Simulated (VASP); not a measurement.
Set up this calculation in VASP 6.6.1, as the native input.

```yaml
Task: single point
Functional: PBE
Potentials_or_basis: VASP PAW PBE potentials, release 64 (Dy_3, Mg, F), 4f in core
Cutoff: 600 eV
k_mesh: 10 × 10 × 4
Occupations: gaussian, width 0.1 eV
Spin: no spin polarisation
Dipole_correction: no
Further_INCAR_settings: ALGO = Normal; EDIFF = 1e-06; NBANDS = 27
```

The structure of DyMgF lies in POSCAR:

```
DyMgF
1.0
    3.4571645193      0.0000000000      0.0000000000
    0.0000000000      3.4571645193      0.0000000000
    0.0000000000      0.0000000000     10.2311667373
Dy Mg F
2 2 2
Direct
    0.0000000000      0.5000000000      0.3772133146
    0.5000000000      0.0000000000      0.6227866854
    0.0000000000      0.5000000000      0.8827543668
    0.5000000000      0.0000000000      0.1172456332
    0.0000000000      0.0000000000      0.0000000000
    0.5000000000      0.5000000000      0.0000000000
```

These files were run (other wordings do the same):

INCAR

```
PREC     = Accurate       # precision mode
ENCUT    = 600            # plane-wave cutoff, eV
EDIFF    = 1E-6           # SCF threshold, eV
ISMEAR   = 0              # smearing method
SIGMA    = 0.1            # smearing width, eV
LREAL    = False          # projectors in reciprocal space
LASPH    = True           # aspherical terms in the spheres
NELM     = 200            # most SCF steps
ALGO     = Normal         # electronic algorithm
ISIF     = 2              # what is computed and relaxed
LWAVE    = False          # write WAVECAR
LCHARG   = False          # write CHGCAR
GGA      = PE             # functional
NBANDS   = 27             # bands
GGA_COMPAT= False        
LMAXMIX  = 6              # l up to which the mixer works
```

KPOINTS

```
regular mesh
0
Gamma
  10 10 4
```

Potentials or basis: VASP PAW PBE potentials, release 64 (Dy_3, Mg, F), 4f in core.

Run with:

```sh
$ cat potpaw_PBE.64/Dy_3/POTCAR potpaw_PBE.64/Mg/POTCAR potpaw_PBE.64/F/POTCAR > POTCAR
$ mpirun -np 1 vasp_std > vasp.out
```

It gave:

- Pressure: 1.4 GPa
- Largest force: 0.044 eV/Å
- Band gap on the k mesh: zero (bands 18 and 19 overlap by 0.66 eV)

Caveat: spin-orbit coupling is left out, which moves the levels of the heavy elements; the 4f electrons are frozen in the core, so they carry no moment and show no levels; the run has no spin polarisation.

Wall time 3.8 min on 1 thread of Intel(R) Xeon(R) Platinum 8488C (Sapphire Rapids), with other jobs on the host, peak memory 0.41 GiB.
